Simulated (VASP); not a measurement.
# Ti (Im-3m) in VASP: settings compared

The runs below take Ti through elastic constants, single point, vibrations by perturbation theory, with PBE, PBE+D3(BJ)+U, LDA, PBEsol.

All numbers are computed with VASP 6.6.1; they aren't measurements. Logs are shortened: lines on timing, memory, paths and dates and some standing lists are left out, and cuts for length are marked.

## 1. The cell of the first run

It takes space group Im-3m (No. 229, cubic). Conventional cell: a = 3.282 Å, b = 3.282 Å, c = 3.282 Å, α = 90.00°, β = 90.00°, γ = 90.00°. Within 3.7 Å of Ti (site symmetry m-3m) lie 14 Ti at 2.84 to 3.28 Å.

## 2. Elastic constants, PBE

Input file INCAR:

```
ALGO = Normal ; EDIFF = 1E-8
ENCUT = 600 ; GGA = PE
IBRION = 6 ; ISIF = 3
ISMEAR = -1 ; LASPH = True
LCHARG = True ; LREAL = False
LWAVE = False ; NELM = 80
NFREE = 2 ; NSW = 1
POTIM = 0.015 ; PREC = Accurate
SIGMA = 0.05
```

Input file KPOINTS:

```
k-points
0
Gamma
  8 8 8
```

Input file POSCAR:

```
Ti
1.0
   -1.6410000000      1.6410000000      1.6410000000
    1.6410000000     -1.6410000000      1.6410000000
    1.6410000000      1.6410000000     -1.6410000000
Ti
1
Direct
    0.0000000000      0.0000000000      0.0000000000
```

Potentials or basis: VASP PAW PBE potentials, release 64 (Ti_sv).

The run is started by

```sh
cat potpaw_PBE.64/Ti_sv/POTCAR > POTCAR
mpirun -np 1 vasp_std > vasp.out
```

OUTCAR:

```text
EDIFF = 1E-8
   ENCUT = 600
   GGA = PE
   IBRION = 6
   ISIF = 3
   ISMEAR = -1
   LASPH = True
   LREAL = False
   NELM = 80
   NFREE = 2
   NSW = 1
   POTIM = 0.015
   PREC = Accurate

 ion  position               nearest neighbor table
   1  0.000  0.000  0.000-

  LATTYP: Found a body centered cubic cell.
 ALAT       =     3.2820000000

  Lattice vectors:

 A1 = (  -1.6410000000,   1.6410000000,   1.6410000000)
 A2 = (   1.6410000000,  -1.6410000000,   1.6410000000)
 A3 = (   1.6410000000,   1.6410000000,  -1.6410000000)

Analysis of symmetry for initial positions (statically):
=====================================================================
 Subroutine PRICEL returns:
 Original cell was already a primitive cell.

 Routine SETGRP: Setting up the symmetry group for a
 body centered cubic supercell.

 Subroutine GETGRP returns: Found 48 space group operations
[... 9 lines left out ...]

 Routine SETGRP: Setting up the symmetry group for a
 body centered cubic supercell.

 Subroutine GETGRP returns: Found 48 space group operations
[... 11 lines left out ...]
                                     Primitive cell

  volume of cell :      17.6761

  direct lattice vectors                    reciprocal lattice vectors
    -1.641000000  1.641000000  1.641000000     0.000000000  0.304692261  0.304692261
     1.641000000 -1.641000000  1.641000000     0.304692261  0.000000000  0.304692261
     1.641000000  1.641000000 -1.641000000     0.304692261  0.304692261  0.000000000

  length of vectors
     2.842295375  2.842295375  2.842295375     0.430899928  0.430899928  0.430899928

  position of ions in fractional coordinates (direct lattice)
     0.000000000  0.000000000  0.000000000

  ion indices of the primitive-cell ions
   primitive index   ion index
                 1           1

----------------------------------------------------------------------------------------

 KPOINTS: k-points

Automatic generation of k-mesh.
 Grid dimensions read from file:
 generate k-points for:    8    8    8

 Generating k-lattice:

  Cartesian coordinates                     Fractional coordinates (reciprocal lattice)
     0.000000000  0.038086533  0.038086533     0.125000000  0.000000000  0.000000000
     0.038086533  0.000000000  0.038086533     0.000000000  0.125000000  0.000000000
     0.038086533  0.038086533  0.000000000     0.000000000  0.000000000  0.125000000

  Length of vectors
     0.053862491  0.053862491  0.053862491

  Shift w.r.t. Gamma in fractional coordinates (k-lattice)
     0.000000000  0.000000000  0.000000000

 Subroutine IBZKPT returns following result:
 ===========================================

 Found     29 irreducible k-points:

 Following reciprocal coordinates:
            Coordinates               Weight
  0.000000  0.000000  0.000000      1.000000
  0.125000  0.000000  0.000000     12.000000
  0.250000  0.000000  0.000000     12.000000
  0.375000  0.000000  0.000000     12.000000
  0.500000  0.000000  0.000000      6.000000
  0.125000  0.125000  0.000000     24.000000
[... 16 lines left out ...]
 -0.250000  0.250000  0.250000      6.000000
 -0.375000  0.375000  0.250000     24.000000
 [... further k-points ...]
   k-points           NKPTS =     29   k-points in BZ     NKDIM =     29   number of bands    NBANDS=     10
   number of dos      NEDOS =    301   number of ions     NIONS =      1
   total plane-waves  NPLWV =  13824
   dimension x,y,z NGX =    24 NGY =   24 NGZ =   24
   dimension x,y,z NGXF=    48 NGYF=   48 NGZF=   48
   ions per type =               1
   NGX,Y,Z   is equivalent  to a cutoff of  14.04, 14.04, 14.04 a.u.
   NGXF,Y,Z  is equivalent  to a cutoff of  28.08, 28.08, 28.08 a.u.
 SYSTEM =  unknown system
   PREC   = accura    normal or accurate (medium, high low for compatibility)
   ISTART =      0    job   : 0-new  1-cont  2-samecut
   ICHARG =      2    charge: 1-file 2-atom 10-const
   ISPIN  =      1    spin polarized calculation?
   LNONCOLLINEAR =      F non collinear calculations
   LSORBIT =      F    spin-orbit coupling
   LASPH  =      T    aspherical Exc in radial PAW
   ENCUT  =  600.0 eV  44.10 Ry    6.64 a.u.   5.68  5.68  5.68*2*pi/ulx,y,z
   NELM   =     80;   NELMIN=  2; NELMDL= -5     # of ELM steps
   EDIFF  = 0.1E-07   stopping-criterion for ELM
   LREAL  =      F    real-space projection
   EDIFFG = 0.1E-06   stopping-criterion for IOM
   NSW    =     49    number of steps for IOM
   IBRION =      6    ionic relax: 0-MD 1-quasi-New 2-CG
   NFREE  =      2    steps in history (QN), initial steepest desc. (CG)
   ISIF   =      3    stress and relaxation
   ISYM   =      2    0-nonsym 1-usesym 2-fastsym
   POTIM  = 0.0150    time-step for ionic-motion
   TEBEG  =    0.0;   TEEND  =   0.0 temperature during run
   PSTRESS=    0.0 pullay stress
   NELECT =      12.0000    total number of electrons
   NUPDOWN=      -1.0000    fix difference up-down
   EMIN   =  10.00;   EMAX   =-10.00  energy-range for DOS
   EFERMI =   0.00;   METHOD = LEGACY
   ISMEAR =    -1;   SIGMA  =   0.05  broadening in eV -4-tet -1-fermi 0-gaus
   EFERMI_NEDOS =   21; number of points for ismear=-14 and -15
   IALGO  =     38    algorithm
   IMIX   =      4    mixing-type and parameters
     AMIX     =   0.40;   BMIX     =  1.00
     AMIX_MAG =   1.60;   BMIX_MAG =  1.00
  volume/ion in A,a.u.               =      17.68       119.28
  Fermi-wavevector in a.u.,A,eV,Ry     =   1.438821  2.718977 28.166848  2.070205
  Thomas-Fermi vector in A             =   2.557745
   LORBIT       =      0    0 simple, 1 ext, 2 COOP (PROOUT), +10 PAW based schemes
   GGA     = PE    functional components
   LHFCALC =     F    Hartree Fock is set to
   AEXX    =    0.0000 exact exchange contribution
   IVDW    =     0    specifies the selected vdW correction
   LEPSILON=     F    determine dielectric tensor
   LRPA    =     F    only Hartree local field effects (RPA)
 finite differences with symmetry
 non-spin polarized calculation
  energy-cutoff  :      600.00
  volume of cell :       17.68
 maximum number of plane-waves:       604
   NGX = 11   NGY = 11   NGZ = 11

--------------------------------------- Ionic step        1  -------------------------------------------

 number of electron      12.0000001 magnetization

 Free energy of the ion-electron system (eV)
  ---------------------------------------------------
  ext. energy  EPLUGINS =         0.00000000
  ---------------------------------------------------
  free energy    TOTEN  =        -7.73229579 eV

  energy without entropy =       -7.71288630  energy(sigma->0) =       -7.72259105

------------------------ aborting loop because EDIFF is reached ----------------------------------------

  FORCE on cell =-STRESS in cart. coord.  units (eV):
  Direction    XX          YY          ZZ          XY          YZ          ZX
  --------------------------------------------------------------------------------------
  -------------------------------------------------------------------------------------
  Total       -0.3139399     -0.3139399     -0.3139399     -0.0000000     -0.0000000      0.0000000
  in kB      -28.4558365    -28.4558365    -28.4558365     -0.0000000     -0.0000000      0.0000000
  external PRESSURE =     -28.4558365 kB  Pullay stress =       0.0000000 kB
[... 86 lines left out ...]
  FREE ENERGIE OF THE ION-ELECTRON SYSTEM (eV)
  ---------------------------------------------------
  free  energy   TOTEN  =        -7.7359455196 eV

  energy  without entropy=       -7.7170597483  energy(sigma->0) =       -7.72650263

[... ionic steps 4 to 12 ...]

--------------------------------------- Ionic step       13  -------------------------------------------

 number of electron      12.0000001 magnetization

------------------------ aborting loop because EDIFF is reached ----------------------------------------
[... 65 lines left out ...]
--------------------------------------- Ionic step       15  -------------------------------------------

 number of electron      12.0000000 magnetization

 Free energy of the ion-electron system (eV)
  ---------------------------------------------------
  ext. energy  EPLUGINS =         0.00000000
  ---------------------------------------------------
  free energy    TOTEN  =        -7.73229495 eV

  energy without entropy =       -7.71288545  energy(sigma->0) =       -7.72259020

 E-fermi :   7.9095     XC(G=0): -11.4102

 val. band max:        7.8879983212   @ k =  -0.3750   0.3750   0.1250
 cond. band min:       7.9472795361   @ k =   0.5000   0.5000   0.1250
 fundamental gap:      0.0592812149
 Fermi energy:         7.9095008676

 k-point     1 :       0.0000    0.0000    0.0000
  band No.  band energies     occupation
      1     -48.6521      2.00000
      2     -24.5293      2.00000
      3     -24.5293      2.00000
      4     -24.5293      2.00000
      5       1.9906      2.00000
      6       8.8831      0.00000
      7       8.8831      0.00000
      8       8.8831      0.00000
      9      10.6026      0.00000
     10      10.6026      0.00000
[... 287 lines left out ...]
 k-point    24 :      -0.3750    0.3750    0.2500
  band No.  band energies     occupation
      1     -48.5025      2.00000
      2     -24.9982      2.00000
      3     -24.8180      2.00000
      4     -24.7599      2.00000
      5       6.1678      2.00000
      6       7.1230      2.00000
      7       9.1920      0.00000
      8       9.6733      0.00000
      9      11.2378      0.00000
     10      12.2716      0.00000

 [... further k-points ...]
[... 5 lines left out ...]
  --------------------------------------------------------------------------------------
  -------------------------------------------------------------------------------------
  Total       -0.3138486     -0.3138486     -0.3138486     -0.0000000     -0.0000000      0.0000000
  in kB      -28.4475603    -28.4475603    -28.4475603     -0.0000000     -0.0000000      0.0000000
  external PRESSURE =     -28.4475603 kB  Pullay stress =       0.0000000 kB
[... 16 lines left out ...]
  FREE ENERGIE OF THE ION-ELECTRON SYSTEM (eV)
  ---------------------------------------------------
  free  energy   TOTEN  =        -7.7322949470 eV

  energy  without entropy=       -7.7128854550  energy(sigma->0) =       -7.72259020

 INTERNAL STRAIN TENSORS FROM STRAINED CELLS
 ============================================

 INTERNAL STRAIN TENSOR FOR ION    1 for displacements in x,y,z  (eV/Angst):
          X           Y           Z          XY          YZ          ZX
  --------------------------------------------------------------------------------
  x     0.00000     0.00000     0.00000     0.00000     0.00000     0.00000
  y    -0.00000     0.00000     0.00000     0.00000    -0.00000     0.00000
  z     0.00000     0.00000    -0.00000     0.00000    -0.00000     0.00000

 INTERNAL STRAIN TENSORS FROM DISPLACED ATOMS
 ============================================

 INTERNAL STRAIN TENSOR FOR ION    1 for displacements in x,y,z  (eV/Angst):
          X           Y           Z          XY          YZ          ZX
  --------------------------------------------------------------------------------
  x     0.00000     0.00000     0.00000     0.00000     0.00000     0.00000
  y     0.00000     0.00000     0.00000     0.00000     0.00000     0.00000
  z     0.00000     0.00000     0.00000     0.00000     0.00000     0.00000

 Eigenvectors and eigenvalues of the dynamical matrix
 ----------------------------------------------------

   1 f/i=    0.000000 THz     0.000000 2PiTHz    0.000000 cm-1     0.000000 meV
             X         Y         Z           dx          dy          dz
      0.000000  0.000000  0.000000     0.447214   -0.894427    0.000000

   2 f/i=    0.000000 THz     0.000000 2PiTHz    0.000000 cm-1     0.000000 meV
             X         Y         Z           dx          dy          dz
      0.000000  0.000000  0.000000    -0.894427   -0.447214    0.000000

   3 f/i=    0.000000 THz     0.000000 2PiTHz    0.000000 cm-1     0.000000 meV
             X         Y         Z           dx          dy          dz
      0.000000  0.000000  0.000000     0.000000    0.000000    1.000000

--------------------------------------------------------------------------------------------------------

 ELASTIC MODULI CONTR FROM IONIC RELAXATION (kBar)
 Direction    XX          YY          ZZ          XY          YZ          ZX
 --------------------------------------------------------------------------------
 XX           0.0000      0.0000      0.0000      0.0000      0.0000      0.0000
 YY           0.0000      0.0000      0.0000      0.0000      0.0000      0.0000
 ZZ           0.0000      0.0000      0.0000      0.0000      0.0000      0.0000
 XY           0.0000      0.0000      0.0000      0.0000      0.0000      0.0000
 YZ           0.0000      0.0000      0.0000      0.0000      0.0000      0.0000
 ZX           0.0000      0.0000      0.0000      0.0000      0.0000      0.0000
 --------------------------------------------------------------------------------

 TOTAL ELASTIC MODULI (kBar)
 Direction    XX          YY          ZZ          XY          YZ          ZX
 --------------------------------------------------------------------------------
 XX         848.1618   1089.3506   1089.3506     -0.0000      0.0000     -0.0000
 YY        1089.3506    848.1618   1089.3506      0.0000     -0.0000      0.0000
 ZZ        1089.3506   1089.3506    848.1618      0.0000     -0.0000     -0.0000
 XY          -0.0000      0.0000      0.0000    528.6436     -0.0000      0.0000
 YZ           0.0000     -0.0000     -0.0000     -0.0000    528.6436      0.0000
 ZX          -0.0000      0.0000     -0.0000      0.0000      0.0000    528.6436
 --------------------------------------------------------------------------------
```

It took 84 s on 1 thread of Intel Xeon 6975P-C (Granite Rapids), shared host; peak memory 0.19 GiB.

Results:

| Item | Value |
| --- | --- |
| Elastic constants C11, C12, C44 | 82, 106, 53 GPa |
| Voigt bulk modulus | 98 GPa |

Elastic tensor in Voigt notation (GPa, in the Cartesian axes of the cell as first typed):
```
 82 106 106   0   0   0
106  82 106   0   0   0
106 106  82   0   0   0
  0   0   0  53   0   0
  0   0   0   0  53   0
  0   0   0   0   0  53
```

Clamped-ion elastic tensor (GPa):
```
 82 106 106   0   0   0
106  82 106   0   0   0
106 106  82   0   0   0
  0   0   0  53   0   0
  0   0   0   0  53   0
  0   0   0   0   0  53
```

On the elastic constants: the cell is under a tension of 2.8 GPa (a pressure of −2.8 GPa), the mean of the first three numbers on the first "in kB" line of OUTCAR. VASP's IBRION = 6 tables leave the pressure out of the nine constants of the upper-left block (C11, C12, …, C33). This is a convention, and it matters only for a stressed cell: the moduli and the test of stability need the slopes of stress against strain, which include it. So 2.8 GPa was taken from those nine, and the others, such as C44, are unchanged. That makes C11 82 GPa in place of 85, and the Voigt bulk modulus 98 GPa in place of 101. The table in the OUTCAR excerpt is as VASP printed it.

Caveat: the cell is under stress, which shifts elastic constants; the elastic tensor has a negative eigenvalue, so either the cell is unstable as it stands or the mesh is too thin.

## 3. Single point, PBE+D3(BJ)+U, collinear spin, ferromagnetic start

Input file INCAR:

```
PREC     = Accurate       # precision mode
ENCUT    = 520            # plane-wave cutoff, eV
EDIFF    = 1E-6           # SCF threshold, eV
ISMEAR   = -5             # smearing method
SIGMA    = 0.05           # smearing width, eV
LREAL    = False          # projectors in reciprocal space
LASPH    = True           # aspherical terms in the spheres
NELM     = 150            # most SCF steps
ALGO     = Fast           # electronic algorithm
ISIF     = 2              # what is computed and relaxed
LWAVE    = False          # write WAVECAR
LCHARG   = False          # write CHGCAR
ISPIN    = 2              # spin polarisation
MAGMOM   = -2.52          # initial moments
LORBIT   = 11             # projections on sites
LMAXMIX  = 4              # l up to which the mixer works
LDAU     = True           # DFT+U
LDAUTYPE = 2            
LDAUL    = 2              # shell
LDAUU    = 6              # U, eV
LDAUJ    = 0            
LDAUPRINT= 1            
GGA      = PE             # functional
IVDW     = 12             # dispersion correction
NBANDS   = 16             # bands
```

Input file KPOINTS:

```
Automatic mesh
0
Gamma
  11 11 11
```

Input file POSCAR:

```
Ti
1.0
    2.8422953752      0.0000000000      0.0000000000
   -0.9474317917      2.6797417786      0.0000000000
   -0.9474317917     -1.3398708893      2.3207244558
Ti
1
Direct
    0.0000000000      0.0000000000      0.0000000000
```

Potentials or basis: VASP PAW PBE potentials, release 64 (Ti_sv).

The run is started by

```sh
cat potpaw_PBE.64/Ti_sv/POTCAR > POTCAR
mpirun -np 1 vasp_std > vasp.out
```

It took 50 s on 1 thread of AMD EPYC 7R13 (Zen 3), shared host; peak memory 0.15 GiB.

The run converged. Its results:

* Free energy: -4.2821 eV
* Pressure: 11.4 GPa
* Net moment: -1.84 μB per cell
* Site moments: Ti -1.32 μB
* Valence electrons inside the program's atomic spheres: Ti 10.17
* Dispersion energy per atom: -0.590 eV

Levels at points of the mesh, in eV from the Fermi level:
Spin up:
| k point | band 2 | band 3 | band 4 | band 5 | band 6 | band 7 | band 8 | band 9 |
| --- | --- | --- | --- | --- | --- | --- | --- | --- |
| (0.00, 0.00, 0.00) | -32.88 | -32.88 | -32.88 | -6.05 | 3.33 | 3.33 | 3.33 | 4.26 |
Spin down:
```
           k point  band 5  band 6  band 7  band 8  band 9  band 10
(0.00, 0.00, 0.00)   -7.25   -0.30   -0.30   -0.30    3.39     3.39
```

Eigenvalues of the final occupation matrices:
```csv
site,spin,trace,eigenvalues
site 1 d,1,0.27,0.03 0.03 0.03 0.09 0.09
site 1 d,2,1.50,0.13 0.13 0.41 0.41 0.41
```

Caveat: three body term missing; pairwise dispersion overbinds metals, which lowers pressure and volume; the U is typed as a test and isn't derived for this compound; tetrahedron occupations give inexact forces and stress in metals.

(Part 1 of 2 ends here.)
